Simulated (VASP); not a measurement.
Pd, 2 atoms in the cell. It takes space group P6_3/mmc (No. 194, hexagonal). Conventional cell: a = 2.942 Å, b = 2.942 Å, c = 4.891 Å, α = 90.00°, β = 90.00°, γ = 120.00°. Pd (site symmetry -6m2) has 12 Pd at 2.94 to 2.98 Å within 3.9 Å. This isn't the form of Pd at room conditions, which is fcc.

- Program: VASP 6.6.1
- Task: single point
- Functional: PBE
- Potentials or basis: VASP PAW PBE potentials, release 64 (Pd)
- Cutoff: 520 eV
- k mesh: 14 × 14 × 7
- Occupations: fermi-dirac, width 0.05 eV
- Spin: collinear spin
- Starting moments: [0.6, 0.6] μB
- Dipole correction: no
- Further INCAR settings: ALGO = Normal; EDIFF = 1e-06; NBANDS = 21

Potentials or basis: VASP PAW PBE potentials, release 64 (Pd).

The run is started by

```bash
$ cat potpaw_PBE.64/Pd/POTCAR > POTCAR
$ mpirun -np 1 vasp_std > vasp.out
```

Hardware: 1 thread of Intel(R) Xeon(R) Platinum 8488C (Sapphire Rapids), with other jobs on the host.

Task: How long does it take, and how much memory?

Result: Wall time 58 s on 1 thread of Intel(R) Xeon(R) Platinum 8488C (Sapphire Rapids), on a shared host, peak memory 0.24 GiB. Counts: scf iterations 13, k points 96.
